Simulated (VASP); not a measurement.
# MoSeS in VASP: single point with PBEsol

Aim: the single point of MoSeS with PBEsol.

Program: VASP 6.6.1. These are calculated values, not measurements. Logs are shortened: lines on timing, memory, paths and dates and some standing lists are left out, and cuts for length are marked.

**1. The cell of the first run**

The cell holds a slab with vacuum, 3 atoms: a = 3.203 Å, b = 3.203 Å, c = 25.495 Å, α = 90.00°, β = 90.00°, γ = 120.00°.

**2. Single point, PBEsol**

INCAR reads:

```
ALGO     = Normal         # electronic algorithm
DIPOL    = 0.5 0.5 0.612
EDIFF    = 1E-6           # SCF threshold, eV
ENCUT    = 400            # plane-wave cutoff, eV
GGA      = PS             # functional
GGA_COMPAT= F            
IDIPOL   = 3            
ISIF     = 2              # what is computed and relaxed
ISMEAR   = 0              # smearing method
LASPH    = T              # aspherical terms in the spheres
LCHARG   = F              # write CHGCAR
LDIPOL   = T            
LREAL    = F              # projectors in reciprocal space
LWAVE    = F              # write WAVECAR
NBANDS   = 20             # bands
NELM     = 120            # most SCF steps
NELMDL   = -8           
PREC     = Accurate       # precision mode
SIGMA    = 0.04           # smearing width, eV
```

KPOINTS reads:

```
k-points
0
Gamma
  12 12 1
```

POSCAR reads:

```
MoSeS
1.0
    3.2029171761      0.0000000000      0.0000000000
   -1.6014585880      2.7738076407      0.0000000000
    0.0000000000      0.0000000000     25.4949690331
S Mo Se
1 1 1
Direct
    0.6666666667      0.3333333333      0.5475658285
    0.3333333333      0.6666666667      0.6115567553
    0.6666666667      0.3333333333      0.6780262169
```

Potentials or basis: VASP PAW PBE potentials, release 64 (S, Mo_sv, Se).

The run is started by

```bash
$ cat potpaw_PBE.64/S/POTCAR potpaw_PBE.64/Mo_sv/POTCAR potpaw_PBE.64/Se/POTCAR > POTCAR
$ mpirun -np 1 vasp_std > vasp.out
```

OUTCAR:

```text
EDIFF = 1E-6
   ENCUT = 400
   GGA = PS
   ISIF = 2
   ISMEAR = 0
   LASPH = T
   LREAL = F
   NELM = 120
   NELMDL = -8
   PREC = Accurate

 ion  position               nearest neighbor table
   1  0.667  0.333  0.548-   2 2.47   2 2.47   2 2.47
   2  0.333  0.667  0.612-   1 2.47   1 2.47   1 2.47   3 2.51   3 2.51   3 2.51
   3  0.667  0.333  0.678-   2 2.51   2 2.51   2 2.51

  LATTYP: Found a hexagonal cell.
 ALAT       =     3.2029171761
 C/A-ratio  =     7.9599214189

  Lattice vectors:

 A1 = (   3.2029171761,   0.0000000000,   0.0000000000)
 A2 = (  -1.6014585880,   2.7738076407,   0.0000000000)
 A3 = (   0.0000000000,   0.0000000000,  25.4949690331)

Analysis of symmetry for initial positions (statically):
=====================================================================
 Subroutine PRICEL returns:
 Original cell was already a primitive cell.

 Routine SETGRP: Setting up the symmetry group for a
 hexagonal supercell.

 Subroutine GETGRP returns: Found  6 space group operations
 (whereof  6 operations were pure point group operations)
 out of a pool of 24 trial point group operations.

The static configuration has the point symmetry C_3v.

Analysis of symmetry for dynamics (positions and initial velocities):
=====================================================================
 Subroutine PRICEL returns:
 Original cell was already a primitive cell.

 Routine SETGRP: Setting up the symmetry group for a
 hexagonal supercell.

 Subroutine GETGRP returns: Found  6 space group operations
 (whereof  6 operations were pure point group operations)
 out of a pool of 24 trial point group operations.

The dynamic configuration has the point symmetry C_3v.

 Subroutine INISYM returns: Found  6 space group operations
 (whereof  6 operations are pure point group operations),
 and found     1 'primitive' translations

----------------------------------------------------------------------------------------

                                     Primitive cell

  volume of cell :     226.5043

  direct lattice vectors                    reciprocal lattice vectors
     3.202917176  0.000000000  0.000000000     0.312215379  0.180257633  0.000000000
    -1.601458588  2.773807641  0.000000000     0.000000000  0.360515266  0.000000000
     0.000000000  0.000000000 25.494969033     0.000000000  0.000000000  0.039223425

[... 82 lines left out ...]
   NSW    =      0    number of steps for IOM
   IBRION =     -1    ionic relax: 0-MD 1-quasi-New 2-CG
   NFREE  =      0    steps in history (QN), initial steepest desc. (CG)
   ISIF   =      2    stress and relaxation
   ISYM   =      2    0-nonsym 1-usesym 2-fastsym
   POTIM  = 0.5000    time-step for ionic-motion
   TEBEG  =    0.0;   TEEND  =   0.0 temperature during run
   PSTRESS=    0.0 pullay stress
   NELECT =      26.0000    total number of electrons
   NUPDOWN=      -1.0000    fix difference up-down
   EMIN   =  10.00;   EMAX   =-10.00  energy-range for DOS
   EFERMI =   0.00;   METHOD = LEGACY
   ISMEAR =     0;   SIGMA  =   0.04  broadening in eV -4-tet -1-fermi 0-gaus
   EFERMI_NEDOS =   21; number of points for ismear=-14 and -15
   IALGO  =     38    algorithm
   IMIX   =      4    mixing-type and parameters
     AMIX     =   0.40;   BMIX     =  1.00
     AMIX_MAG =   1.60;   BMIX_MAG =  1.00
  volume/ion in A,a.u.               =      75.50       509.51
  Fermi-wavevector in a.u.,A,eV,Ry     =   0.795623  1.503509  8.612696  0.633015
  Thomas-Fermi vector in A             =   1.901987
   LORBIT       =      0    0 simple, 1 ext, 2 COOP (PROOUT), +10 PAW based schemes
   GGA     = PS    functional components
   LHFCALC =     F    Hartree Fock is set to
   AEXX    =    0.0000 exact exchange contribution
   IVDW    =     0    specifies the selected vdW correction
   LEPSILON=     F    determine dielectric tensor
   LRPA    =     F    only Hartree local field effects (RPA)
 non-spin polarized calculation
 Gauss-broadening in eV      SIGMA  =   0.04
  energy-cutoff  :      400.00
  volume of cell :      226.50
 maximum number of plane-waves:      4147
 NGX is ok and might be reduce to    24
   NGX = 11   NGY = 11   NGZ = 83

 dipolmoment           0.000000      0.000000      0.000021 electrons x Angstroem

 number of electron      25.9999998 magnetization

 dipolmoment           0.000000      0.000000     -0.031430 electrons x Angstroem

 Free energy of the ion-electron system (eV)
  ---------------------------------------------------
  ext. energy  EPLUGINS =         0.00000000
  ---------------------------------------------------
  free energy    TOTEN  =       -22.39193914 eV

  energy without entropy =      -22.39193914  energy(sigma->0) =      -22.39193914

 E-fermi :  -2.3056     XC(G=0):  -3.1389

 val. band max:       -2.5674250986   @ k =   0.3333   0.3333   0.0000
 cond. band min:      -0.9813805990   @ k =   0.1667   0.1667   0.0000
 fundamental gap:      1.5860444996
 Fermi energy:        -2.3055528269

 k-point     1 :       0.0000    0.0000    0.0000
  band No.  band energies     occupation
      1     -63.3201      2.00000
      2     -37.5226      2.00000
      3     -37.2716      2.00000
      4     -37.2716      2.00000
      5     -16.9033      2.00000
      6     -15.5767      2.00000
[... 426 lines left out ...]
     19       4.4253      0.00000
     20       6.7109      0.00000

------------------------ aborting loop because EDIFF is reached ----------------------------------------

 vacuum level on the upper side and lower side of the slab       (xc-potential included)        -0.321         0.304

  FORCE on cell =-STRESS in cart. coord.  units (eV):
  Direction    XX          YY          ZZ          XY          YZ          ZX
  --------------------------------------------------------------------------------------
  -------------------------------------------------------------------------------------
  Total       -0.9251602     -0.9251602     -2.8343686     -0.0000000     -0.0000000     -0.0000000
  in kB       -6.5441160     -6.5441160    -20.0488916     -0.0000000     -0.0000000     -0.0000000
  external PRESSURE =     -11.0457079 kB  Pullay stress =       0.0000000 kB

 VOLUME and BASIS-vectors are now :
 -----------------------------------------------------------------------------
  energy-cutoff  :      400.00
  volume of cell :      226.50
      direct lattice vectors                 reciprocal lattice vectors
     3.202917176  0.000000000  0.000000000     0.312215379  0.180257633  0.000000000
    -1.601458588  2.773807641  0.000000000     0.000000000  0.360515266  0.000000000
     0.000000000  0.000000000 25.494969033     0.000000000  0.000000000  0.039223425

 POSITION                                       TOTAL-FORCE (eV/Angst)
 -----------------------------------------------------------------------------------
      1.60146      0.92460     13.96017         0.000000     -0.000000      1.592791
     -0.00000      1.84921     15.59162         0.000000      0.000000     -1.520367
      1.60146      0.92460     17.28626        -0.000000     -0.000000     -0.072424
 -----------------------------------------------------------------------------------
    total drift:                                0.000000     -0.000000     -0.000241

  FREE ENERGIE OF THE ION-ELECTRON SYSTEM (eV)
  ---------------------------------------------------
  free  energy   TOTEN  =       -22.3919391373 eV

  energy  without entropy=      -22.3919391373  energy(sigma->0) =      -22.39193914

 vacuum level on the upper side and lower side of the slab         2.668         3.309
```

OSZICAR:

```text
N       E                     dE             d eps       ncg     rms          rms(c)
DAV:   1     0.124564435376E+03    0.12456E+03   -0.12020E+04  1064   0.814E+02
DAV:   2    -0.140902761579E+02   -0.13865E+03   -0.13560E+03  1100   0.195E+02
DAV:   3    -0.235899108523E+02   -0.94996E+01   -0.94409E+01  1004   0.463E+01
[... 18 lines left out ...]
DAV:  22    -0.223919155452E+02   -0.30840E-04   -0.11770E-06   832   0.295E-03    0.138E-03
DAV:  23    -0.223919297865E+02   -0.14241E-04   -0.41088E-07   696   0.192E-03    0.283E-04
DAV:  24    -0.223919369225E+02   -0.71360E-05   -0.24655E-07   736   0.126E-03    0.487E-04
DAV:  25    -0.223919384106E+02   -0.14881E-05   -0.28996E-08   588   0.515E-04    0.157E-04
DAV:  26    -0.223919391373E+02   -0.72671E-06   -0.19183E-08   560   0.376E-04
   1 F= -.22391939E+02 E0= -.22391939E+02  d E =-.762072E-22
```

Run time: 3.2 min. Hardware: 1 thread of AMD EPYC 7R13, shared host; peak memory 0.27 GiB.

What came out:

- Free energy: -22.3919 eV
- Largest force: 1.593 eV/Å
- Band gap on the k mesh: 1.59 eV (least direct gap 1.77 eV)

Forces on the atoms (eV/Å):
```
S    0.000  0.000  1.593
Mo   0.000  0.000 -1.520
Se   0.000  0.000 -0.072
```

Caveat: the PAW data sets were made with another functional, which shifts forces and pressure a little.
